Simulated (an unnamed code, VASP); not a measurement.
CuAgS2: VASP beside the unnamed code

POSCAR

```
CuAgS2
1.0
    1.7985883400      1.0384154700      6.5295620300
   -1.7985883400      1.0384154700      6.5295620300
    0.0000000000     -2.0768309300      6.5295620300
Ag Cu S
1 1 2
Direct
    0.5000000000      0.5000000000      0.5000000000
    0.0000000000      0.0000000000      0.0000000000
    0.2667000000      0.2667000000      0.2667000000
    0.7333000000      0.7333000000      0.7333000000
```

The input INCAR.step1:

```
ALGO = Normal
EDIFF = 1E-4
ENCUT = 520
GGA = PE
ISMEAR = 0
ISPIN = 2
LASPH = True
LCHARG = False
LDAU = True
LDAUJ = 0 0 0
LDAUL = -1 2 -1
LDAUTYPE = 2
LDAUU = 0 4 0
LMAXMIX = 4
LREAL = False
LWAVE = True
MAGMOM = 0 2 0 0
NBANDS = 29
NELM = 150
PREC = Accurate
SIGMA = 0.05
```

The input INCAR.step2:

```
ALGO = Normal
EDIFF = 1E-7
ENCUT = 520
ISIF = 2
ISMEAR = 0
ISPIN = 2
ISTART = 1
LASPH = True
LCHARG = True
LDAU = True
LDAUJ = 0 0 0
LDAUL = -1 2 -1
LDAUPRINT = 1
LDAUTYPE = 2
LDAUU = 0 4 0
LELF = True
LMAXMIX = 4
LMIXTAU = True
LORBIT = 11
LREAL = False
LVHAR = True
LWAVE = False
MAGMOM = 0 2 0 0
METAGGA = R2SCAN
NBANDS = 29
NELM = 150
PREC = Accurate
SIGMA = 0.05
```

The input KPOINTS:

```
k-points
0
Gamma
  6 6 6
```

Input for the unnamed code:

```yaml
crystal:
  lattice:
    - [1.79858834, 1.03841547, 6.52956203]
    - [-1.79858834, 1.03841547, 6.52956203]
    - [0.0, -2.07683093, 6.52956203]
  atoms:
    - { symbol: Ag, position: [0.5, 0.5, 0.5] }
    - { symbol: Cu, position: [0.0, 0.0, 0.0], spin: 2.0 }
    - { symbol: S, position: [0.2667, 0.2667, 0.2667] }
    - { symbol: S, position: [0.7333, 0.7333, 0.7333] }
basis:
  ecutwfc: 500
  ecutrho_ratio: 4
kpoints:
  mp_grid: { grid: [6, 6, 6] }
hamiltonian:
  xc: r2scan
  hubbard: { sites: [{ site: 1, l: d, u_eff: 4.0 }] }
scf:
  occupations: { method: gaussian, width: 0.05 }
  lower_state_search: "off"
  max_iter: 150
output:
  forces: true
  stress: true
  eigenvalues: true
  populations: true
  hubbard: { sites: [{ site: 1, l: d }] }
magnetization:
  spin_polarized: true
```

Alike in both runs: task single point; functional r2SCAN; k mesh 6 × 6 × 6; occupations gaussian, width 0.05 eV; collinear spin; Hubbard terms Cu d U = 4.0 eV.

|  | VASP | unnamed code |
| --- | --- | --- |
| version | VASP 6.6.1 | unnamed code |
| potentials or method | VASP PAW PBE potentials, release 64 (Ag, Cu, S) | scalar-relativistic, plane waves, PAW |
| plane-wave cutoff (eV) | 520 | 500 |
| valence electrons in the cell | 34 | 50 |

The unnamed code gave:

- gap on the k mesh at the Fermi level (eV): none
- pressure (GPa): -7.7
- traceless stress, the component that is largest in VASP (GPa): -1.01
- rms of the force components (eV/Å): 0.199
- net moment per atom (μB): 0.04
- size of the moment on the site where the two differ most (μB): 0.04

Problem. Which values does VASP return?

Solution. gap on the k mesh at the Fermi level (eV): none; pressure (GPa): -8.3; traceless stress, the component that is largest in VASP (GPa): -0.84; rms of the force components (eV/Å): 0.171; net moment per atom (μB): 0.00; size of the moment on the site where the two differ most (μB): 0.00.

VASP's potentials were made for PBE, not for r2SCAN. Site moments also hang on the region over which each program counts them. The programs project onto different local orbitals, so the same U acts differently, and such runs can settle in different states. Atom by atom the forces differ by 0.029 eV/Å (rms over components). A gap of «none» marks a metal or a gap that the smearing closes. VASP's potentials hold 34 valence electrons a cell and the unnamed code's 50, so a difference there can come from the potentials and not from the codes. The unnamed code's warnings: filled band counts differ across k points, seeded moment not kept, stability check not made.

Cost of the runs:

|  | VASP | unnamed code |
| --- | --- | --- |
| wall time | not given | 33 s |
| run on | 1 core | 4 threads |
| processor | Intel Xeon Platinum 8488C (Sapphire Rapids) | Arm Neoverse N1 |
| launch command | `mpirun -np 1 vasp_std > vasp.out` | `dft run input.yaml --threads 4 --pin off --max-ram 6144MiB --backend cpu --events-out ev --progress --plain --runs-dir out` |

Each time is that of a single run on a shared host, so it is rough. A run may also have computed things that aren't shown. The unnamed code was a development build.
